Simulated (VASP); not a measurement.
# WSeS in VASP: notebook

The runs below take WSeS through single point, with HSE06.

Everything below comes from runs of VASP 6.6.1. Logs are shortened: lines on timing, memory, paths and dates and some standing lists are left out, and cuts for length are marked.

## (1) The cell of the first run

The cell holds a slab with vacuum, 3 atoms: a = 3.221 Å, b = 3.221 Å, c = 31.035 Å, α = 90.00°, β = 90.00°, γ = 120.00°.

## (2) Single point, HSE06

POSCAR

```
WSeS
1.0
    3.2210627831      0.0000000000      0.0000000000
   -1.6105313916      2.7895221973      0.0000000000
    0.0000000000      0.0000000000     31.0351730800
W S Se
1 1 1
Direct
    0.3333333333      0.6666666667      0.2917917086
    0.6666666667      0.3333333333      0.3409593084
    0.6666666667      0.3333333333      0.2372296316
```

INCAR.step1

```
PREC     = Accurate       # precision mode
ENCUT    = 400            # plane-wave cutoff, eV
EDIFF    = 1E-5           # SCF threshold, eV
ISMEAR   = -1             # smearing method
SIGMA    = 0.02           # smearing width, eV
LREAL    = False          # projectors in reciprocal space
LASPH    = True           # aspherical terms in the spheres
NELM     = 120            # most SCF steps
ALGO     = Normal         # electronic algorithm
ISIF     = 2              # what is computed and relaxed
LWAVE    = True           # write WAVECAR
LCHARG   = False          # write CHGCAR
LDIPOL   = True         
IDIPOL   = 3            
DIPOL    = 0.5 0.5 0.290
GGA      = PE             # functional
NBANDS   = 20             # bands
GGA_COMPAT= False        
NELMDL   = -8
```

INCAR.step2

```
PREC     = Accurate       # precision mode
ENCUT    = 400            # plane-wave cutoff, eV
EDIFF    = 1E-6           # SCF threshold, eV
ISMEAR   = -1             # smearing method
SIGMA    = 0.02           # smearing width, eV
LREAL    = False          # projectors in reciprocal space
LASPH    = True           # aspherical terms in the spheres
NELM     = 120            # most SCF steps
ALGO     = Normal         # electronic algorithm
ISIF     = 2              # what is computed and relaxed
LWAVE    = False          # write WAVECAR
LCHARG   = False          # write CHGCAR
LDIPOL   = True         
IDIPOL   = 3            
DIPOL    = 0.5 0.5 0.290
GGA      = PE             # functional
LHFCALC  = True           # exact exchange
HFSCREEN = 0.2079         # screening, 1/A
PRECFOCK = Normal       
ISTART   = 1            
NBANDS   = 20             # bands
GGA_COMPAT= False
```

KPOINTS

```
Automatic mesh
0
Gamma
  6 6 1
```

Potentials or basis: VASP PAW PBE potentials, release 64 (W_sv, S, Se).

Command:

```console
$ cat potpaw_PBE.64/W_sv/POTCAR potpaw_PBE.64/S/POTCAR potpaw_PBE.64/Se/POTCAR > POTCAR
$ cp INCAR.step1 INCAR
$ mpirun -np 1 vasp_std > vasp.out
$ cp INCAR.step2 INCAR
$ mpirun -np 1 vasp_std > vasp.out
```

OUTCAR:

```text
PREC = Accurate
   ENCUT = 400
   EDIFF = 1E-6
   ISMEAR = -1
   LREAL = False
   LASPH = True
   NELM = 120
   ISIF = 2
   GGA = PE
   LHFCALC = True
   HFSCREEN = 0.2079
   PRECFOCK = Normal
   ISTART = 1

 ion  position               nearest neighbor table
   1  0.333  0.667  0.292-   2 2.41   2 2.41   2 2.41   3 2.52   3 2.52   3 2.52
   2  0.667  0.333  0.341-   1 2.41   1 2.41   1 2.41
   3  0.667  0.333  0.237-   1 2.52   1 2.52   1 2.52

  LATTYP: Found a hexagonal cell.
 ALAT       =     3.2210627831
 C/A-ratio  =     9.6350723875

  Lattice vectors:

 A1 = (   3.2210627831,   0.0000000000,   0.0000000000)
 A2 = (  -1.6105313916,   2.7895221973,   0.0000000000)
 A3 = (   0.0000000000,   0.0000000000,  31.0351730800)

Analysis of symmetry for initial positions (statically):
=====================================================================
 Subroutine PRICEL returns:
 Original cell was already a primitive cell.

 Routine SETGRP: Setting up the symmetry group for a
 hexagonal supercell.

 Subroutine GETGRP returns: Found  6 space group operations
 (whereof  6 operations were pure point group operations)
 out of a pool of 24 trial point group operations.

The static configuration has the point symmetry C_3v.

Analysis of symmetry for dynamics (positions and initial velocities):
=====================================================================
 Subroutine PRICEL returns:
 Original cell was already a primitive cell.

 Routine SETGRP: Setting up the symmetry group for a
 hexagonal supercell.

 Subroutine GETGRP returns: Found  6 space group operations
 (whereof  6 operations were pure point group operations)
 out of a pool of 24 trial point group operations.

The dynamic configuration has the point symmetry C_3v.

 Subroutine INISYM returns: Found  6 space group operations
 (whereof  6 operations are pure point group operations),
 and found     1 'primitive' translations

----------------------------------------------------------------------------------------

                                     Primitive cell

  volume of cell :     278.8580

  direct lattice vectors                    reciprocal lattice vectors
[... 78 lines left out ...]
   ISYM   =      3    0-nonsym 1-usesym 2-fastsym
   POTIM  = 0.5000    time-step for ionic-motion
   TEBEG  =    0.0;   TEEND  =   0.0 temperature during run
   PSTRESS=    0.0 pullay stress
   NELECT =      26.0000    total number of electrons
   NUPDOWN=      -1.0000    fix difference up-down
   EMIN   =  10.00;   EMAX   =-10.00  energy-range for DOS
   EFERMI =   0.00;   METHOD = LEGACY
   ISMEAR =    -1;   SIGMA  =   0.02  broadening in eV -4-tet -1-fermi 0-gaus
   EFERMI_NEDOS =   21; number of points for ismear=-14 and -15
   IALGO  =     38    algorithm
   IMIX   =      1    mixing-type and parameters
     AMIX     =   0.40;   BMIX     =  1.00
     AMIX_MAG =   1.60;   BMIX_MAG =  1.00
  volume/ion in A,a.u.               =      92.95       627.28
  Fermi-wavevector in a.u.,A,eV,Ry     =   0.742343  1.402826  7.497814  0.551074
  Thomas-Fermi vector in A             =   1.837200
   LORBIT       =      0    0 simple, 1 ext, 2 COOP (PROOUT), +10 PAW based schemes
   GGA     = PE    functional components
   LHFCALC =     T    Hartree Fock is set to
   PRECFOCK=normal    Normal, Fast or Accurate (Low or Medium for compatibility)
   ENCUT4O =  -1.0   cutoff for four orbital integrals eV
   NKREDX  =     1    reduce k-point grid by
   NKREDY  =     1    reduce k-point grid by
   NKREDZ  =     1    reduce k-point grid by
   AEXX    =    0.2500 exact exchange contribution
   HFSCREEN=    0.2079 screening length (either q_TF or 0.3 A-1)
   HFSCREENC=   0.2079 screening length for correlation (either q_TF or 0.3 A-1)
   ENCUTFOCK=  -1.0 apply spherical cutoff to Coloumb kernel
   IVDW    =     0    specifies the selected vdW correction
   LEPSILON=     F    determine dielectric tensor
   LRPA    =     F    only Hartree local field effects (RPA)
 non-spin polarized calculation
  energy-cutoff  :      400.00
  volume of cell :      278.86
 maximum number of plane-waves:      5104
 NGX is ok and might be reduce to    24
  NGX = 16; NGY = 16; NGZ =160

 number of electron      26.0000004 magnetization

 dipolmoment           0.000000      0.000000      0.034323 electrons x Angstroem

 Free energy of the ion-electron system (eV)
  ---------------------------------------------------
  ext. energy  EPLUGINS =         0.00000000
  ---------------------------------------------------
  free energy    TOTEN  =       -26.91931856 eV

  energy without entropy =      -26.91931856  energy(sigma->0) =      -26.91931856

 E-fermi :  -2.8615     XC(G=0):  -2.0891

 val. band max:       -3.3990876056   @ k =   0.3333   0.3333   0.0000
 cond. band min:      -1.1543867970   @ k =   0.3333   0.3333   0.0000
 fundamental gap:      2.2447008086
 Fermi energy:        -2.8614666041

 k-point     1 :       0.0000    0.0000    0.0000
  band No.  band energies     occupation
      1     -81.3910      2.00000
      2     -44.1942      2.00000
      3     -44.0002      2.00000
      4     -44.0002      2.00000
      5     -19.8902      2.00000
      6     -18.1956      2.00000
[... 150 lines left out ...]
     19       4.2694      0.00000
     20       6.5685      0.00000

------------------------ aborting loop because EDIFF is reached ----------------------------------------

 vacuum level on the upper side and lower side of the slab       (xc-potential included)         0.336        -0.342

  FORCE on cell =-STRESS in cart. coord.  units (eV):
  Direction    XX          YY          ZZ          XY          YZ          ZX
  --------------------------------------------------------------------------------------
  -------------------------------------------------------------------------------------
  Total       -0.1314707     -0.1314707     -0.1699490      0.0000000      0.0000000      0.0000000
  in kB       -0.7553640     -0.7553640     -0.9764410      0.0000000      0.0000000      0.0000000
  external PRESSURE =      -0.8290563 kB  Pullay stress =       0.0000000 kB

 VOLUME and BASIS-vectors are now :
 -----------------------------------------------------------------------------
  energy-cutoff  :      400.00
  volume of cell :      278.86
      direct lattice vectors                 reciprocal lattice vectors
     3.221062783  0.000000000  0.000000000     0.310456538  0.179242166  0.000000000
    -1.610531392  2.789522197  0.000000000     0.000000000  0.358484331  0.000000000
     0.000000000  0.000000000 31.035173080     0.000000000  0.000000000  0.032221505

 POSITION                                       TOTAL-FORCE (eV/Angst)
 -----------------------------------------------------------------------------------
     -0.00000      1.85968      9.05581        -0.000000      0.000000      0.026665
      1.61053      0.92984     10.58173        -0.000000     -0.000000     -0.056819
      1.61053      0.92984      7.36246         0.000000     -0.000000      0.030154
 -----------------------------------------------------------------------------------
    total drift:                               -0.000047      0.000024     -0.000441

  FREE ENERGIE OF THE ION-ELECTRON SYSTEM (eV)
  ---------------------------------------------------
  free  energy   TOTEN  =       -26.9193185625 eV

  energy  without entropy=      -26.9193185625  energy(sigma->0) =      -26.91931856

 vacuum level on the upper side and lower side of the slab         2.744         2.052
```

Run time: 20 min. Hardware: 1 thread of AMD EPYC 7R13 (Zen 3), shared host; peak memory 0.44 GiB.

What came out:

| Property | Result |
| --- | --- |
| Free energy | -26.9193 eV |
| Largest force | 0.057 eV/Å |
| Band gap on the k mesh | 2.24 eV, direct |

Forces in eV/Å, atoms in the order of the input:
```
W    0.000  0.000  0.027
S    0.000  0.000 -0.057
Se   0.000  0.000  0.030
```

Caveat: the PAW data sets were made with another functional, which shifts forces and pressure a little; spin-orbit coupling is left out, which moves the levels of the heavy elements.

(Continued in part 2 of 2.)
